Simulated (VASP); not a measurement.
# TaS2 in VASP: single point with PBE

Aim: the single point of TaS2 with PBE.

Program: VASP 6.6.1. These are calculated values, not measurements. Logs are shortened: lines on timing, memory, paths and dates and some standing lists are left out, and cuts for length are marked.

## 1. The cell of the first run

The cell holds a slab with vacuum, 3 atoms: a = 3.350 Å, b = 3.350 Å, c = 17.930 Å, α = 90.00°, β = 90.00°, γ = 120.00°.

## 2. Single point, PBE

Input file INCAR:

```
SYSTEM = TaS2
ALGO = Normal
EDIFF = 1E-6
ENCUT = 400
GGA = PE
GGA_COMPAT = .False.
ISIF = 2
ISMEAR = -1
LASPH = .True.
LCHARG = .False.
LREAL = .False.
LWAVE = .False.
NBANDS = 18
NELM = 120
NELMDL = -8
PREC = Accurate
SIGMA = 0.05
```

Input file KPOINTS:

```
k-points
0
Gamma
  11 11 1
  0 0 0
```

Input file POSCAR:

```
TaS2
1.0
    3.3500000000      0.0000000000      0.0000000000
   -1.6750000000      2.9011851027      0.0000000000
    0.0000000000      0.0000000000     17.9300000000
Ta S
1 2
Direct
    0.0041220000      0.0003100000      0.5006920000
    0.6660240000      0.3321890000      0.4178150000
    0.3246580000      0.6644960000      0.5803390000
```

Potentials or basis: VASP PAW PBE potentials, release 64 (Ta_pv, S).

On the command line:

```console
> cat potpaw_PBE.64/Ta_pv/POTCAR potpaw_PBE.64/S/POTCAR > POTCAR
> mpirun -np 1 vasp_std > vasp.out
```

OUTCAR:

```text
SYSTEM = TaS2
   EDIFF = 1E-6
   ENCUT = 400
   GGA = PE
   ISIF = 2
   ISMEAR = -1
   LASPH = .True.
   LREAL = .False.
   NELM = 120
   NELMDL = -8
   PREC = Accurate

 ion  position               nearest neighbor table
   1  0.004  0.000  0.501-   3 2.38   3 2.40   2 2.43   3 2.43   2 2.44   2 2.45
   2  0.666  0.332  0.418-   1 2.43   1 2.44   1 2.45
   3  0.325  0.664  0.580-   1 2.38   1 2.40   1 2.43

  LATTYP: Found a hexagonal cell.
 ALAT       =     3.3500000000
 C/A-ratio  =     5.3522388060

  Lattice vectors:

 A1 = (   3.3500000000,   0.0000000000,   0.0000000000)
 A2 = (  -1.6750000000,   2.9011851027,   0.0000000000)
 A3 = (   0.0000000000,   0.0000000000,  17.9300000000)

Analysis of symmetry for initial positions (statically):
=====================================================================
 Subroutine PRICEL returns:
 Original cell was already a primitive cell.

 Routine SETGRP: Setting up the symmetry group for a
 hexagonal supercell.

 Subroutine GETGRP returns: Found  1 space group operations
 (whereof  1 operations were pure point group operations)
 out of a pool of 24 trial point group operations.

The static configuration has the point symmetry C_1 .

Analysis of symmetry for dynamics (positions and initial velocities):
=====================================================================
 Subroutine PRICEL returns:
 Original cell was already a primitive cell.

 Routine SETGRP: Setting up the symmetry group for a
 hexagonal supercell.

 Subroutine GETGRP returns: Found  1 space group operations
 (whereof  1 operations were pure point group operations)
 out of a pool of 24 trial point group operations.

The dynamic configuration has the point symmetry C_1 .

 Subroutine INISYM returns: Found  1 space group operations
 (whereof  1 operations are pure point group operations),
 and found     1 'primitive' translations

----------------------------------------------------------------------------------------

                                     Primitive cell

  volume of cell :     174.2611

  direct lattice vectors                    reciprocal lattice vectors
     3.350000000  0.000000000  0.000000000     0.298507463  0.172343364  0.000000000
    -1.675000000  2.901185103  0.000000000     0.000000000  0.344686728  0.000000000
     0.000000000  0.000000000 17.930000000     0.000000000  0.000000000  0.055772448

  length of vectors
     3.350000000  3.350000000 17.930000000     0.344686728  0.344686728  0.055772448

  position of ions in fractional coordinates (direct lattice)
     0.004122000  0.000310000  0.500692000
     0.666024000  0.332189000  0.417815000
     0.324658000  0.664496000  0.580339000

  ion indices of the primitive-cell ions
   primitive index   ion index
                 1           1
                 2           2
                 3           3

----------------------------------------------------------------------------------------

 KPOINTS: k-points

Automatic generation of k-mesh.
 Grid dimensions read from file:
 generate k-points for:   11   11    1

 Generating k-lattice:

  Cartesian coordinates                     Fractional coordinates (reciprocal lattice)
     0.027137042  0.015667579  0.000000000     0.090909091  0.000000000  0.000000000
     0.000000000  0.031335157  0.000000000     0.000000000  0.090909091  0.000000000
     0.000000000  0.000000000  0.055772448     0.000000000  0.000000000  1.000000000

  Length of vectors
     0.031335157  0.031335157  0.055772448

  Shift w.r.t. Gamma in fractional coordinates (k-lattice)
     0.000000000  0.000000000  0.000000000

 Subroutine IBZKPT returns following result:
 ===========================================

 Found     61 irreducible k-points:

 Following reciprocal coordinates:
            Coordinates               Weight
  0.000000  0.000000  0.000000      1.000000
  0.090909  0.000000  0.000000      2.000000
  0.000000  0.090909  0.000000      2.000000
 -0.090909  0.090909  0.000000      2.000000
  0.181818 -0.000000  0.000000      2.000000
  0.000000  0.181818  0.000000      2.000000
[... 16 lines left out ...]
 -0.181818  0.272727  0.000000      2.000000
  0.090909  0.181818  0.000000      2.000000
 [... further k-points ...]
   k-points           NKPTS =     61   k-points in BZ     NKDIM =     61   number of bands    NBANDS=     18
   number of dos      NEDOS =    301   number of ions     NIONS =      3
   total plane-waves  NPLWV =  69120
   dimension x,y,z NGX =    24 NGY =   24 NGZ =  120
   dimension x,y,z NGXF=    48 NGYF=   48 NGZF=  240
   ions per type =               1   2
   NGX,Y,Z   is equivalent  to a cutoff of  11.91, 11.91, 11.13 a.u.
   NGXF,Y,Z  is equivalent  to a cutoff of  23.82, 23.82, 22.25 a.u.
 SYSTEM =  TaS2
   PREC   = accura    normal or accurate (medium, high low for compatibility)
   ISTART =      0    job   : 0-new  1-cont  2-samecut
   ICHARG =      2    charge: 1-file 2-atom 10-const
   ISPIN  =      1    spin polarized calculation?
   LNONCOLLINEAR =      F non collinear calculations
   LSORBIT =      F    spin-orbit coupling
   LASPH  =      T    aspherical Exc in radial PAW
   ENCUT  =  400.0 eV  29.40 Ry    5.42 a.u.   5.46  5.46 29.24*2*pi/ulx,y,z
   NELM   =    120;   NELMIN=  2; NELMDL= -8     # of ELM steps
   EDIFF  = 0.1E-05   stopping-criterion for ELM
   LREAL  =      F    real-space projection
   EDIFFG = 0.1E-04   stopping-criterion for IOM
   NSW    =      0    number of steps for IOM
   IBRION =     -1    ionic relax: 0-MD 1-quasi-New 2-CG
   NFREE  =      0    steps in history (QN), initial steepest desc. (CG)
   ISIF   =      2    stress and relaxation
   ISYM   =      2    0-nonsym 1-usesym 2-fastsym
   POTIM  = 0.5000    time-step for ionic-motion
   TEBEG  =    0.0;   TEEND  =   0.0 temperature during run
   PSTRESS=    0.0 pullay stress
   NELECT =      23.0000    total number of electrons
   NUPDOWN=      -1.0000    fix difference up-down
   EMIN   =  10.00;   EMAX   =-10.00  energy-range for DOS
   EFERMI =   0.00;   METHOD = LEGACY
   ISMEAR =    -1;   SIGMA  =   0.05  broadening in eV -4-tet -1-fermi 0-gaus
   EFERMI_NEDOS =   21; number of points for ismear=-14 and -15
   IALGO  =     38    algorithm
   IMIX   =      4    mixing-type and parameters
     AMIX     =   0.40;   BMIX     =  1.00
     AMIX_MAG =   1.60;   BMIX_MAG =  1.00
  volume/ion in A,a.u.               =      58.09       391.99
  Fermi-wavevector in a.u.,A,eV,Ry     =   0.833522  1.575129  9.452778  0.694760
  Thomas-Fermi vector in A             =   1.946761
   LORBIT       =      0    0 simple, 1 ext, 2 COOP (PROOUT), +10 PAW based schemes
   GGA     = PE    functional components
   LHFCALC =     F    Hartree Fock is set to
   AEXX    =    0.0000 exact exchange contribution
   IVDW    =     0    specifies the selected vdW correction
   LEPSILON=     F    determine dielectric tensor
   LRPA    =     F    only Hartree local field effects (RPA)
 non-spin polarized calculation
  energy-cutoff  :      400.00
  volume of cell :      174.26
 maximum number of plane-waves:      3229
 NGX is ok and might be reduce to    24

 number of electron      22.9999999 magnetization

 Free energy of the ion-electron system (eV)
  ---------------------------------------------------
  ext. energy  EPLUGINS =         0.00000000
  ---------------------------------------------------
  free energy    TOTEN  =       -23.01558644 eV

  energy without entropy =      -23.00453365  energy(sigma->0) =      -23.01006004

 E-fermi :  -1.5028     XC(G=0):  -3.9856

 val. band max:       -1.5033654335   @ k =  -0.1818   0.2727   0.0000
 cond. band min:      -1.4991835605   @ k =  -0.2727   0.1818   0.0000
 fundamental gap:      0.0041818730
 Fermi energy:        -1.5028213322

 k-point     1 :       0.0000    0.0000    0.0000
  band No.  band energies     occupation
      1     -36.7924      2.00000
      2     -36.7695      2.00000
      3     -36.7634      2.00000
      4     -16.5566      2.00000
      5     -14.8061      2.00000
      6      -7.8955      2.00000
[... 10 lines left out ...]
     17       2.9033      0.00000
     18       3.1396      0.00000

 k-point     2 :       0.0909    0.0000    0.0000
  band No.  band energies     occupation
      1     -36.7936      2.00000
      2     -36.7823      2.00000
      3     -36.7749      2.00000
      4     -16.4267      2.00000
      5     -14.8014      2.00000
      6      -7.7503      2.00000
[... 10 lines left out ...]
     17       3.1164      0.00000
     18       3.3440      0.00000

 k-point     3 :       0.0000    0.0909    0.0000
  band No.  band energies     occupation
      1     -36.7928      2.00000
      2     -36.7879      2.00000
      3     -36.7702      2.00000
      4     -16.4257      2.00000
      5     -14.8027      2.00000
      6      -7.7490      2.00000
[... 10 lines left out ...]
     17       3.1200      0.00000
     18       3.3492      0.00000

 k-point     4 :      -0.0909    0.0909    0.0000
  band No.  band energies     occupation
      1     -36.7954      2.00000
      2     -36.7861      2.00000
      3     -36.7695      2.00000
      4     -16.4251      2.00000
      5     -14.8036      2.00000
      6      -7.7482      2.00000
[... 10 lines left out ...]
     17       3.1219      0.00000
     18       3.3478      0.00000

 k-point     5 :       0.1818   -0.0000    0.0000
  band No.  band energies     occupation
      1     -36.8551      2.00000
      2     -36.7902      2.00000
      3     -36.7732      2.00000
      4     -16.0646      2.00000
      5     -14.7861      2.00000
      6      -7.3634      2.00000
[... 10 lines left out ...]
     17       3.6325      0.00000
     18       3.8935      0.00000

 k-point     6 :       0.0000    0.1818    0.0000
  band No.  band energies     occupation
      1     -36.8581      2.00000
      2     -36.7886      2.00000
      3     -36.7722      2.00000
      4     -16.0602      2.00000
      5     -14.7913      2.00000
      6      -7.3560      2.00000
[... 10 lines left out ...]
     17       3.6355      0.00000
     18       3.8976      0.00000

 k-point     7 :      -0.1818    0.1818    0.0000
  band No.  band energies     occupation
      1     -36.8600      2.00000
      2     -36.7862      2.00000
      3     -36.7729      2.00000
      4     -16.0575      2.00000
      5     -14.7947      2.00000
      6      -7.3519      2.00000
[... 10 lines left out ...]
     17       3.6369      0.00000
     18       3.8992      0.00000

 k-point     8 :       0.2727    0.0000    0.0000
  band No.  band energies     occupation
      1     -36.9393      2.00000
      2     -36.8096      2.00000
      3     -36.7569      2.00000
      4     -15.5671      2.00000
      5     -14.7389      2.00000
      6      -7.2331      2.00000
[... 10 lines left out ...]
     17       4.3248      0.00000
     18       4.5737      0.00000
[... 229 lines left out ...]
     17       3.4813      0.00000
     18       3.7286      0.00000

 k-point    20 :       0.1818    0.0909    0.0000
  band No.  band energies     occupation
      1     -36.9036      2.00000
      2     -36.8090      2.00000
      3     -36.7623      2.00000
      4     -15.7406      2.00000
      5     -14.7692      2.00000
      6      -7.0710      2.00000
[... 10 lines left out ...]
     17       4.0649      0.00000
     18       4.3927      0.00000

 k-point    21 :      -0.0909    0.2727    0.0000
  band No.  band energies     occupation
      1     -36.9094      2.00000
      2     -36.8033      2.00000
      3     -36.7629      2.00000
      4     -15.7306      2.00000
      5     -14.7810      2.00000
      6      -7.0562      2.00000
[... 10 lines left out ...]
     17       4.0692      0.00000
     18       4.4026      0.00000

 k-point    22 :      -0.2727    0.1818    0.0000
  band No.  band energies     occupation
      1     -36.9078      2.00000
      2     -36.8051      2.00000
      3     -36.7625      2.00000
      4     -15.7318      2.00000
      5     -14.7796      2.00000
      6      -7.0526      2.00000
[... 10 lines left out ...]
     17       4.0675      0.00000
     18       4.3983      0.00000

 k-point    23 :      -0.1818    0.2727    0.0000
  band No.  band energies     occupation
      1     -36.9104      2.00000
      2     -36.8025      2.00000
      3     -36.7630      2.00000
      4     -15.7281      2.00000
      5     -14.7840      2.00000
      6      -7.0504      2.00000
[... 10 lines left out ...]
     17       4.0693      0.00000
     18       4.4036      0.00000

 k-point    24 :       0.0909    0.1818    0.0000
  band No.  band energies     occupation
      1     -36.9052      2.00000
      2     -36.8079      2.00000
      3     -36.7621      2.00000
      4     -15.7366      2.00000
      5     -14.7737      2.00000
      6      -7.0600      2.00000
[... 10 lines left out ...]
     17       4.0657      0.00000
     18       4.3940      0.00000

 [... further k-points ...]

------------------------ aborting loop because EDIFF is reached ----------------------------------------

  FORCE on cell =-STRESS in cart. coord.  units (eV):
  Direction    XX          YY          ZZ          XY          YZ          ZX
  --------------------------------------------------------------------------------------
  -------------------------------------------------------------------------------------
  Total        2.9242383      2.9851768      4.3041448     -0.2560152      0.0329323      0.4107638
  in kB       26.8857900     27.4460663     39.5728132     -2.3538334      0.3027835      3.7766103
  external PRESSURE =      31.3015565 kB  Pullay stress =       0.0000000 kB

 VOLUME and BASIS-vectors are now :
 -----------------------------------------------------------------------------
  energy-cutoff  :      400.00
  volume of cell :      174.26
      direct lattice vectors                 reciprocal lattice vectors
     3.350000000  0.000000000  0.000000000     0.298507463  0.172343364  0.000000000
    -1.675000000  2.901185103  0.000000000     0.000000000  0.344686728  0.000000000
     0.000000000  0.000000000 17.930000000     0.000000000  0.000000000  0.055772448

 POSITION                                       TOTAL-FORCE (eV/Angst)
 -----------------------------------------------------------------------------------
      0.01329      0.00090      8.97741        -0.297028     -0.051078     -0.788590
      1.67476      0.96374      7.49142         0.004634      0.013726     -1.099867
     -0.02543      1.92783     10.40548         0.292395      0.037352      1.888458
 -----------------------------------------------------------------------------------
    total drift:                               -0.000151     -0.000057      0.000092

  FREE ENERGIE OF THE ION-ELECTRON SYSTEM (eV)
  ---------------------------------------------------
  free  energy   TOTEN  =       -23.0155864408 eV

  energy  without entropy=      -23.0045336480  energy(sigma->0) =      -23.01006004
```

Run time: 3.5 min. Hardware: 1 thread of Intel Xeon 8481C, shared host; peak memory 0.31 GiB.

What came out:

* Free energy: -23.0156 eV
* Largest force: 1.911 eV/Å
* Band gap on the k mesh: zero (an odd number of electrons rules out a gap without spin polarisation)

Forces in eV/Å, atoms in the order of the input:
```
Ta  -0.297 -0.051 -0.789
S    0.005  0.014 -1.100
S    0.292  0.037  1.888
```

Caveat: there is no dipole correction, which matters where the two faces differ; spin-orbit coupling is left out, which moves the levels of the heavy elements; an odd number of electrons without spin polarisation forces a metal; a magnetic or distorted state may lie lower.
